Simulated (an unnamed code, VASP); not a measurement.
**CdSe in VASP and in the unnamed code**

```xyz
2
Lattice="-2.0292 2.0292 2.8602 2.0292 -2.0292 2.8602 2.0292 2.0292 -2.8602" Properties=species:S:1:pos:R:3 pbc="T T T"
Cd    0.0000    0.0000    2.8602
Se    0.0000    0.0000    0.0000
```

Alike in both runs: functional PBE; k mesh 6 × 6 × 6; occupations gaussian, width 0.1 eV; no spin polarisation.

The unnamed code relaxed the structure, and its values are those at the end. VASP's run is a single point on that final structure, the one shown.

```csv
,VASP,unnamed code
version,VASP 6.6.1,unnamed code
potentials or method,"VASP PAW PBE potentials, release 64 (Cd, Se)","scalar-relativistic, plane waves, PAW"
plane-wave cutoff (eV),520,420
valence electrons in the cell,18,36
```

The unnamed code gave:

- gap on the k mesh at the Fermi level (eV): none
- pressure (GPa): 0.2

What did VASP give for the same quantities?

gap on the k mesh at the Fermi level (eV): none; pressure (GPa): 0.5.

A gap of «none» marks a metal or a gap that the smearing closes. VASP's potentials hold 18 valence electrons a cell and the unnamed code's 36, so a difference there can come from the potentials and not from the codes.

The k mesh is coarse, so the values compare programs but aren't converged.

Time and hardware:

- unnamed code: 15 s of wall time on 1 thread of an Intel Xeon Platinum 8488C (Sapphire Rapids), started by `dft run input.yaml --threads 1 --pin off --max-ram 2560MiB --backend cpu --events-out ev --progress --plain --runs-dir out`.

Each run was timed once on a shared host, so it is rough. The unnamed code's time covers its whole relaxation, of 11 steps. The unnamed code was a development build. These times show the scale of the cost.
